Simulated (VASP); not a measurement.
A run of VASP 6.6.1:

The input POSCAR:

```
BeSnSb2
1.0
    8.6527894354      0.0000000000      0.0000000000
    0.0000000000      8.6527894354      0.0000000000
    0.0000000000      0.0000000000      6.0624185569
Be Sb Sn
4 8 4
Direct
   -0.0220224936      0.0012436452     -0.0605236997
    0.0158730316      0.5298594210     -0.0317887982
    0.4902979590     -0.0106012056     -0.0006164207
    0.5000022284      0.4976035800     -0.0191143186
    0.0103723777      0.2471193846      0.1934958778
    0.2481707218     -0.0021900452      0.7843277325
    0.0009509072      0.7577275570      0.2006676030
    0.2547422443      0.4906719425      0.7926867726
    0.4922606787      0.2571757948      0.1985024605
    0.7529478267      0.0020020134      0.7955448728
    0.5037060052      0.7468173181      0.2161935847
    0.7533137202      0.4971367941      0.8109349353
    0.2374460878      0.2555489206      0.5053969750
    0.2550895311      0.7504198558      0.5016580382
    0.7509165742      0.2487920244      0.5033834222
    0.7493981043      0.7503663470      0.5027345063
```

The input INCAR.step1:

```
SYSTEM = BeSnSb2
PREC = Accurate
ENCUT = 520
ISMEAR = -1
SIGMA = 0.146
LREAL = Auto
LASPH = .TRUE.
NELM = 80
NBANDS = 66
GGA = PE
ALGO = Normal
EDIFF = 1E-4
LWAVE = .TRUE.
LCHARG = .FALSE.
```

INCAR.step2

```
SYSTEM = BeSnSb2
PREC = Accurate
ENCUT = 520
EDIFF = 1E-6
ISMEAR = -1
SIGMA = 0.146
LREAL = Auto
LASPH = .TRUE.
NELM = 80
ALGO = Normal
ISIF = 2
LWAVE = .FALSE.
LCHARG = .TRUE.
METAGGA = R2SCAN
LMIXTAU = .TRUE.
LELF = .TRUE.
LVHAR = .TRUE.
NBANDS = 66
ISTART = 1
```

The input KPOINTS:

```
Automatic mesh
0
G
  2 2 2
  0 0 0
```

Potentials or basis: VASP PAW PBE potentials, release 64 (Be, Sb, Sn_d).

Command:

```bash
$ cat potpaw_PBE.64/Be/POTCAR potpaw_PBE.64/Sb/POTCAR potpaw_PBE.64/Sn_d/POTCAR > POTCAR
$ cp INCAR.step1 INCAR
$ mpirun -np 1 vasp_std > vasp.out
$ cp INCAR.step2 INCAR
$ mpirun -np 1 vasp_std > vasp.out
```

Hardware: 1 thread of AMD EPYC 9R45 96-Core Processor (Zen 5), on a shared host.

Question: Estimate the wall time of this run.

Answer: Run time: 8.1 min on 1 thread of AMD EPYC 9R45 96-Core Processor (Zen 5) (shared host), peak memory 0.55 GiB. Counts: k points 8.
